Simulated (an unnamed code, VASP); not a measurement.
## One calculation of Al5InSb6, two programs

```xyz
12
Lattice="4.4500 0.0000 0.0000 0.0000 4.4500 0.0000 0.0000 0.0000 18.8566" Properties=species:S:1:pos:R:3 pbc="T T T"
Al    0.0000    0.0000   15.5861
Al    2.2250    2.2250   12.5056
Al    0.0000    0.0000    9.4283
Al    2.2250    2.2250    6.3510
Al    0.0000    0.0000    3.2704
In    2.2250    2.2250    0.0000
Sb    2.2250    0.0000   14.0449
Sb    0.0000    2.2250   10.9667
Sb    2.2250    0.0000    7.8899
Sb    0.0000    2.2250    4.8117
Sb    2.2250    0.0000    1.7497
Sb    0.0000    2.2250   17.1069
```

Alike in both runs: functional PBE; k mesh 6 × 6 × 2; occupations gaussian, width 0.02 eV; no spin polarisation.

The unnamed code relaxed the structure, and its values are those at the end. VASP's run is a single point on that final structure, the one shown.

```csv
,VASP,unnamed code
version,VASP 6.6.1,unnamed code
potentials or method,"VASP PAW PBE potentials, release 64 (Al, In_d, Sb), cutoff 520 eV","scalar-relativistic, plane waves, PAW"
valence electrons in the cell,58,118
```

|  | VASP | unnamed code | unnamed code less VASP |
| --- | --- | --- | --- |
| gap on the k mesh at the Fermi level (eV) | 0.89 | 0.88 | -0.004 |
| least direct gap on the mesh (eV) | 0.89 | 0.88 | -0.004 |
| pressure (GPa) | 0.1 | 0.0 | -0.14 |
| rms of the force components (eV/Å) | 0.005 | 0.001 | -0.0041 |

VASP's potentials hold 58 valence electrons a cell and the unnamed code's 118, so a difference there can come from the potentials and not from the codes.

Spin-orbit coupling is off throughout.

Time and hardware:

- unnamed code: 218 s of wall time on 1 thread of an Intel Xeon Platinum 8259CL (Skylake/Cascade Lake), started by `dft run input.yaml --threads 1 --pin off --max-ram 2560MiB --backend cpu --events-out ev --progress --plain --runs-dir out`.

Each run was timed once on a shared host, so it is rough. The unnamed code's time covers its whole relaxation, of 5 steps. The unnamed code was a development build. These times show the scale of the cost.
